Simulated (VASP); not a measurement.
TiRh:

```
Ti Rh
1.0
     2.98800    0.00000    0.00000
     0.00000    2.98800    0.00000
     0.00000    0.00000    3.35000
Ti Rh
1 1
Direct
  0.50000 0.50000 0.50000
  0.00000 0.00000 0.00000
```

- Program: VASP 6.6.1
- Task: relaxation of cell and atoms
- Functional: LDA
- Potentials or basis: VASP PAW LDA potentials, release 64 (Ti_sv, Rh_pv)
- Cutoff: 500 eV
- k mesh: 7 × 7 × 6
- Occupations: gaussian, width 0.05 eV
- Spin: no spin polarisation

At the start: pressure -11.8 GPa; volume 14.95 Å³/atom.

Problem. Where does the relaxation end?

Solution. Over 7 steps the energy falls by 33.7 meV/atom and the volume is 14.08 Å³/atom (-5.8 %); space group P4/mmm (No. 123, to 0.1 Å) before and after.

Step by step:
```tsv
step	energy change (eV)	largest force (eV/Å)	pressure (GPa)	volume (Å³)
1	0.0000	0.0000	-11.75	29.91
2	0.1572	0.0000	28.63	25.41
3	-0.0674	0.0000	-0.42	28.22
4	-0.0675	0.0000	-0.07	28.17
5	-0.0675	0.0000	0.21	28.14
6	-0.0675	0.0000	-0.27	28.20
7	-0.0675	0.0000	-0.03	28.17
```

Final structure:
```
Ti Rh
1.0
     2.92952    0.00000    0.00000
     0.00000    2.92952    0.00000
     0.00000    0.00000    3.28199
Ti Rh
1 1
Cartesian
  1.4648 1.4648 1.6410
  0.0000 0.0000 0.0000
```

Run time: the LDA cell relaxation behind this (2 atoms in its input) took 1.9 min of wall time on one MPI rank of Intel Xeon 8481C. Command: `mpirun -np 1 vasp_std > vasp.out`. The host was shared with other jobs, which can slow a run.
